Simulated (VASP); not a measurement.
# Sn (Immm) in VASP: single point with r2SCAN

Aim: the single point of Sn with r2SCAN.

Everything below comes from runs of VASP 6.6.1. Logs are shortened: lines on timing, memory, paths and dates and some standing lists are left out, and cuts for length are marked.

## Step 1: The cell of the first run

Symmetry: Immm, No. 71, orthorhombic system. The conventional cell has a = 3.453 Å, b = 3.551 Å, c = 4.677 Å, α = 90.00°, β = 90.00°, γ = 90.00°. Within 4.7 Å of Sn (site symmetry mmm) lie 14 Sn at 3.41 to 4.68 Å.

## Step 2: Single point, r2SCAN

File POSCAR:

```
Sn
1.0
   -1.7265390000      1.7755470000      2.3383420000
    1.7265390000     -1.7755470000      2.3383420000
    1.7265390000      1.7755470000     -2.3383420000
Sn
1
Direct
    0.0000000000      0.0000000000      0.0000000000
```

File INCAR.step1:

```
PREC = Accurate
ENCUT = 520
ISMEAR = 1
SIGMA = 0.1
LREAL = F
LASPH = T
NELM = 100
NBANDS = 13
GGA = PE
ALGO = Normal
EDIFF = 1E-4
LWAVE = T
LCHARG = F
```

File INCAR.step2:

```
PREC = Accurate
ENCUT = 520
EDIFF = 1E-7
ISMEAR = 1
SIGMA = 0.1
LREAL = F
LASPH = T
NELM = 100
ALGO = Normal
ISIF = 2
LWAVE = F
LCHARG = F
METAGGA = R2SCAN
LMIXTAU = T
NBANDS = 13
ISTART = 1
```

File KPOINTS:

```
Automatic mesh
0
Gamma
  11 11 11
```

Potentials or basis: VASP PAW PBE potentials, release 64 (Sn_d).

On the command line:

```bash
$ cat potpaw_PBE.64/Sn_d/POTCAR > POTCAR
$ cp INCAR.step1 INCAR
$ mpirun -np 1 vasp_std > vasp.out
$ cp INCAR.step2 INCAR
$ mpirun -np 1 vasp_std > vasp.out
```

OUTCAR:

```text
PREC = Accurate
   ENCUT = 520
   EDIFF = 1E-7
   ISMEAR = 1
   LREAL = F
   LASPH = T
   NELM = 100
   ISIF = 2
   METAGGA = R2SCAN
   ISTART = 1

 ion  position               nearest neighbor table
   1  0.000  0.000  0.000-

  LATTYP: Found a body centered orthorhombic cell.
 ALAT       =     3.4530780000
 B/A-ratio  =     1.0283851103
 C/A-ratio  =     1.3543522620

  Lattice vectors:

 A1 = (  -1.7265390000,   1.7755470000,   2.3383420000)
 A2 = (   1.7265390000,  -1.7755470000,   2.3383420000)
 A3 = (   1.7265390000,   1.7755470000,  -2.3383420000)

Analysis of symmetry for initial positions (statically):
=====================================================================
 Subroutine PRICEL returns:
 Original cell was already a primitive cell.

 Routine SETGRP: Setting up the symmetry group for a
 body centered orthorhombic supercell.

 Subroutine GETGRP returns: Found  8 space group operations
 (whereof  8 operations were pure point group operations)
 out of a pool of  8 trial point group operations.

The static configuration has the point symmetry D_2h.

Analysis of symmetry for dynamics (positions and initial velocities):
=====================================================================
 Subroutine PRICEL returns:
 Original cell was already a primitive cell.

 Routine SETGRP: Setting up the symmetry group for a
 body centered orthorhombic supercell.

 Subroutine GETGRP returns: Found  8 space group operations
 (whereof  8 operations were pure point group operations)
 out of a pool of  8 trial point group operations.

The dynamic configuration has the point symmetry D_2h.

 Subroutine INISYM returns: Found  8 space group operations
 (whereof  8 operations are pure point group operations),
 and found     1 'primitive' translations

----------------------------------------------------------------------------------------

                                     Primitive cell

  volume of cell :      28.6732

  direct lattice vectors                    reciprocal lattice vectors
    -1.726539000  1.775547000  2.338342000     0.000000000  0.281603359  0.213826720
     1.726539000 -1.775547000  2.338342000     0.289596702  0.000000000  0.213826720
     1.726539000  1.775547000 -2.338342000     0.289596702  0.281603359  0.000000000

  length of vectors
     3.406075069  3.406075069  3.406075069     0.353584952  0.359983494  0.403938983

  position of ions in fractional coordinates (direct lattice)
     0.000000000  0.000000000  0.000000000

  ion indices of the primitive-cell ions
   primitive index   ion index
                 1           1

----------------------------------------------------------------------------------------

 KPOINTS: Automatic mesh

Automatic generation of k-mesh.
 Grid dimensions read from file:
 generate k-points for:   11   11   11

 Generating k-lattice:

  Cartesian coordinates                     Fractional coordinates (reciprocal lattice)
     0.000000000  0.025600305  0.019438793     0.090909091  0.000000000 -0.000000000
     0.026326973  0.000000000  0.019438793     0.000000000  0.090909091  0.000000000
     0.026326973  0.025600305  0.000000000    -0.000000000  0.000000000  0.090909091

  Length of vectors
     0.032144087  0.032725772  0.036721726

  Shift w.r.t. Gamma in fractional coordinates (k-lattice)
     0.000000000  0.000000000  0.000000000

 Subroutine IBZKPT returns following result:
 ===========================================

 Found    216 irreducible k-points:

 Following reciprocal coordinates:
            Coordinates               Weight
  0.000000  0.000000  0.000000      1.000000
  0.090909  0.000000  0.000000      4.000000
  0.181818 -0.000000  0.000000      4.000000
  0.272727  0.000000  0.000000      4.000000
  0.363636 -0.000000  0.000000      4.000000
  0.454545  0.000000  0.000000      4.000000
[... 16 lines left out ...]
  0.454545  0.181818  0.000000      8.000000
 -0.454545  0.181818  0.000000      8.000000
 [... further k-points ...]
   k-points           NKPTS =    216   k-points in BZ     NKDIM =    216   number of bands    NBANDS=     13
   number of dos      NEDOS =    301   number of ions     NIONS =      1
   total plane-waves  NPLWV =  21952
   dimension x,y,z NGX =    28 NGY =   28 NGZ =   28
   dimension x,y,z NGXF=    56 NGYF=   56 NGZF=   56
   ions per type =               1
   NGX,Y,Z   is equivalent  to a cutoff of  13.67, 13.67, 13.67 a.u.
   NGXF,Y,Z  is equivalent  to a cutoff of  27.33, 27.33, 27.33 a.u.
 SYSTEM =  unknown system
   PREC   = accura    normal or accurate (medium, high low for compatibility)
   ISTART =      1    job   : 0-new  1-cont  2-samecut
   ICHARG =      0    charge: 1-file 2-atom 10-const
   ISPIN  =      1    spin polarized calculation?
   LNONCOLLINEAR =      F non collinear calculations
   LSORBIT =      F    spin-orbit coupling
   LASPH  =      T    aspherical Exc in radial PAW
   ENCUT  =  520.0 eV  38.22 Ry    6.18 a.u.   6.33  6.33  6.33*2*pi/ulx,y,z
   NELM   =    100;   NELMIN=  2; NELMDL=  0     # of ELM steps
   EDIFF  = 0.1E-06   stopping-criterion for ELM
   LREAL  =      F    real-space projection
   EDIFFG = 0.1E-05   stopping-criterion for IOM
   NSW    =      0    number of steps for IOM
   IBRION =     -1    ionic relax: 0-MD 1-quasi-New 2-CG
   NFREE  =      0    steps in history (QN), initial steepest desc. (CG)
   ISIF   =      2    stress and relaxation
   ISYM   =      2    0-nonsym 1-usesym 2-fastsym
   POTIM  = 0.5000    time-step for ionic-motion
   TEBEG  =    0.0;   TEEND  =   0.0 temperature during run
   PSTRESS=    0.0 pullay stress
   NELECT =      14.0000    total number of electrons
   NUPDOWN=      -1.0000    fix difference up-down
   EMIN   =  10.00;   EMAX   =-10.00  energy-range for DOS
   EFERMI =   0.00;   METHOD = LEGACY
   ISMEAR =     1;   SIGMA  =   0.10  broadening in eV -4-tet -1-fermi 0-gaus
   EFERMI_NEDOS =   21; number of points for ismear=-14 and -15
   IALGO  =     38    algorithm
   IMIX   =      4    mixing-type and parameters
     AMIX     =   0.40;   BMIX     =  1.00
     AMIX_MAG =   1.60;   BMIX_MAG =  1.00
  volume/ion in A,a.u.               =      28.67       193.50
  Fermi-wavevector in a.u.,A,eV,Ry     =   1.289116  2.436076 22.610433  1.661820
  Thomas-Fermi vector in A             =   2.421028
   LORBIT       =      0    0 simple, 1 ext, 2 COOP (PROOUT), +10 PAW based schemes
   METAGGA = R2SCAN    functional components
   LHFCALC =     F    Hartree Fock is set to
   AEXX    =    0.0000 exact exchange contribution
   IVDW    =     0    specifies the selected vdW correction
   LEPSILON=     F    determine dielectric tensor
   LRPA    =     F    only Hartree local field effects (RPA)
 non-spin polarized calculation
 Methfessel and Paxton  Order N= 1 SIGMA  =   0.10
  energy-cutoff  :      520.00
  volume of cell :       28.67
 maximum number of plane-waves:       788
 NGX is ok and might be reduce to    28

 number of electron      13.9999998 magnetization

 Free energy of the ion-electron system (eV)
  ---------------------------------------------------
  ext. energy  EPLUGINS =         0.00000000
  ---------------------------------------------------
  free energy    TOTEN  =       -24.49816200 eV

  energy without entropy =      -24.49832977  energy(sigma->0) =      -24.49821792

 E-fermi :   7.4519     XC(G=0): -10.9890

 val. band max:        7.3911946055   @ k =   0.1818   0.1818   0.1818
 cond. band min:       7.4632510904   @ k =   0.4545   0.2727   0.0909
 fundamental gap:      0.0720564849
 Fermi energy:         7.4519144446

 k-point     1 :       0.0000    0.0000    0.0000
  band No.  band energies     occupation
      1     -14.8095      2.00000
      2     -14.7929      2.00000
      3     -14.7726      2.00000
      4     -14.7420      2.00000
      5     -14.7019      2.00000
      6      -3.8743      2.00000
      7      14.9230      0.00000
      8      15.0677      0.00000
      9      15.5150      0.00000
     10      18.7459      0.00000
     11      19.0737      0.00000
     12      19.7065      0.00000
     13      19.7839      0.00000

 k-point     2 :       0.0909    0.0000    0.0000
  band No.  band energies     occupation
      1     -14.8055      2.00000
      2     -14.7869      2.00000
      3     -14.7712      2.00000
      4     -14.7401      2.00000
      5     -14.7028      2.00000
      6      -3.7051      2.00000
      7      13.2702      0.00000
      8      14.8556      0.00000
      9      15.1755      0.00000
     10      18.0381      0.00000
     11      19.7791      0.00000
     12      20.2268      0.00000
     13      21.4274      0.00000

 k-point     3 :       0.1818   -0.0000    0.0000
  band No.  band energies     occupation
      1     -14.7975      2.00000
      2     -14.7798      2.00000
      3     -14.7680      2.00000
      4     -14.7260      2.00000
      5     -14.7022      2.00000
      6      -3.1975      2.00000
      7      10.4067      0.00000
      8      14.4827      0.00000
      9      14.5169      0.00000
     10      17.7087      0.00000
     11      20.2163      0.00000
     12      20.3039      0.00000
     13      21.2704      0.00000

 k-point     4 :       0.2727    0.0000    0.0000
  band No.  band energies     occupation
      1     -14.7927      2.00000
      2     -14.7829      2.00000
      3     -14.7672      2.00000
      4     -14.6949      2.00000
      5     -14.6930      2.00000
      6      -2.3562      2.00000
      7       7.6095     -0.04840
      8      13.8053      0.00000
      9      14.1830      0.00000
     10      17.5669      0.00000
     11      19.2922      0.00000
     12      19.4845      0.00000
     13      21.1200      0.00000

 k-point     5 :       0.3636   -0.0000    0.0000
  band No.  band energies     occupation
      1     -14.7922      2.00000
      2     -14.7895      2.00000
      3     -14.7704      2.00000
      4     -14.6772      2.00000
      5     -14.6623      2.00000
      6      -1.2111      2.00000
      7       5.1146      2.00000
      8      13.2991      0.00000
      9      13.9437      0.00000
     10      17.6000      0.00000
     11      18.5905      0.00000
     12      18.7425      0.00000
     13      20.0360      0.00000
[... 257 lines left out ...]
 k-point    22 :       0.3636    0.1818    0.0000
  band No.  band energies     occupation
      1     -14.7968      2.00000
      2     -14.7651      2.00000
      3     -14.7429      2.00000
      4     -14.6824      2.00000
      5     -14.6663      2.00000
      6       0.3009      2.00000
      7       4.2264      2.00000
      8       9.0935     -0.00000
      9      12.7873      0.00000
     10      16.2991      0.00000
     11      20.2118      0.00000
     12      21.2397      0.00000
     13      23.5385      0.00000

 k-point    23 :       0.4545    0.1818    0.0000
  band No.  band energies     occupation
      1     -14.8042      2.00000
      2     -14.7620      2.00000
      3     -14.7415      2.00000
      4     -14.6857      2.00000
      5     -14.6544      2.00000
      6       0.8133      2.00000
      7       3.5275      2.00000
      8       9.4229     -0.00000
      9      12.1703      0.00000
     10      15.6638      0.00000
     11      20.5284      0.00000
     12      21.8710      0.00000
     13      23.6530      0.00000

 k-point    24 :      -0.4545    0.1818    0.0000
  band No.  band energies     occupation
      1     -14.8103      2.00000
      2     -14.7676      2.00000
      3     -14.7369      2.00000
      4     -14.6950      2.00000
      5     -14.6523      2.00000
      6      -0.2739      2.00000
      7       5.0801      2.00000
      8      10.0723      0.00000
      9      11.8375      0.00000
     10      15.3586      0.00000
     11      20.6284      0.00000
     12      21.6730      0.00000
     13      23.1383      0.00000

 [... further k-points ...]

------------------------ aborting loop because EDIFF is reached ----------------------------------------

  FORCE on cell =-STRESS in cart. coord.  units (eV):
  Direction    XX          YY          ZZ          XY          YZ          ZX
  --------------------------------------------------------------------------------------
  -------------------------------------------------------------------------------------
  Total       -0.2761136     -0.5684140     -0.3286779      0.0000000      0.0000000      0.0000000
  in kB      -15.4284310    -31.7613349    -18.3655722      0.0000000      0.0000000      0.0000000
  external PRESSURE =     -21.8517794 kB  Pullay stress =       0.0000000 kB

 VOLUME and BASIS-vectors are now :
 -----------------------------------------------------------------------------
  energy-cutoff  :      520.00
  volume of cell :       28.67
      direct lattice vectors                 reciprocal lattice vectors
    -1.726539000  1.775547000  2.338342000     0.000000000  0.281603359  0.213826720
     1.726539000 -1.775547000  2.338342000     0.289596702  0.000000000  0.213826720
     1.726539000  1.775547000 -2.338342000     0.289596702  0.281603359  0.000000000

 POSITION                                       TOTAL-FORCE (eV/Angst)
 -----------------------------------------------------------------------------------
      0.00000      0.00000      0.00000         0.000000     -0.000000      0.000000
 -----------------------------------------------------------------------------------
    total drift:                               -0.000000     -0.000000     -0.000000

  FREE ENERGIE OF THE ION-ELECTRON SYSTEM (eV)
  ---------------------------------------------------
  free  energy   TOTEN  =       -24.4981619957 eV

  energy  without entropy=      -24.4983297653  energy(sigma->0) =      -24.49821792
```

It took 4.4 min on 1 thread of Intel Xeon Platinum 8275CL at 3.00GHz (Skylake/Cascade Lake), shared host; peak memory 0.22 GiB.

Results:

| Property | Result |
| --- | --- |
| Free energy | -24.4982 eV |
| Pressure | -2.2 GPa |
| Band gap on the k mesh | zero (bands 7 and 8 overlap by 9.32 eV) |

Levels at points of the mesh, in eV from the Fermi level:
| k point | band 5 | band 6 | band 7 | band 8 | band 9 | band 10 |
| --- | --- | --- | --- | --- | --- | --- |
| (0.00, 0.00, 0.00) | -22.15 | -11.33 | 7.47 | 7.62 | 8.06 | 11.29 |

Caveat: the PAW data sets were made with another functional, which shifts forces and pressure a little; spin-orbit coupling is left out, which moves the levels of the heavy elements.

The gap in the log of VASP goes by the Fermi energy; the results here count the filled bands.